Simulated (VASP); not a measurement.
Wanted: the native input for a VASP 6.6.1 run.

- Task: single point
- Functional: PBE
- Potentials or basis: VASP PAW PBE potentials, release 64 (Mn_pv)
- Cutoff: 400 eV
- k mesh: 1 × 1 × 1
- Occupations: fermi-dirac, width 0.1 eV
- Spin: collinear spin, ferromagnetic start
- Starting moments: [5.51] μB
- Dipole correction: no
- Further INCAR settings: ALGO = Normal; EDIFF = 1e-06; NBANDS = 16

The structure of Mn lies in POSCAR:

```
Mn
1.0
    8.5000000000      0.0000000000      0.0000000000
    0.0000000000      8.5000000000      0.0000000000
    0.0000000000      0.0000000000      8.5000000000
Mn
1
Direct
    0.0000000000      0.0000000000      0.0000000000
```

These files were run (other wordings do the same):

INCAR

```
  PREC = Accurate
  ENCUT = 400
  EDIFF = 1E-6
  ISMEAR = -1
  SIGMA = 0.1
  LREAL = False
  LASPH = True
  NELM = 200
  ALGO = Normal
  ISIF = 2
  LWAVE = False
  LCHARG = False
  ISPIN = 2
  MAGMOM = 5.51
  LORBIT = 11
  LMAXMIX = 4
  GGA = PE
  NBANDS = 16
  GGA_COMPAT = False
```

KPOINTS

```
regular mesh
0
Gamma
  1 1 1
```

Potentials or basis: VASP PAW PBE potentials, release 64 (Mn_pv).

Run with:

```bash
$ cat potpaw_PBE.64/Mn_pv/POTCAR > POTCAR
$ mpirun -np 1 vasp_gam > vasp.out
```

It gave:

- Gap between the frontier levels: 0.72 eV
- Net moment: 5.00 μB per cell
- Site moments: Mn +4.66 μB
- Valence electrons inside the program's atomic spheres: Mn 11.18

Run time: 24 s on 1 thread of AMD EPYC 9R45 96-Core Processor (Zen 5), with other jobs on the host, peak memory 0.47 GiB.
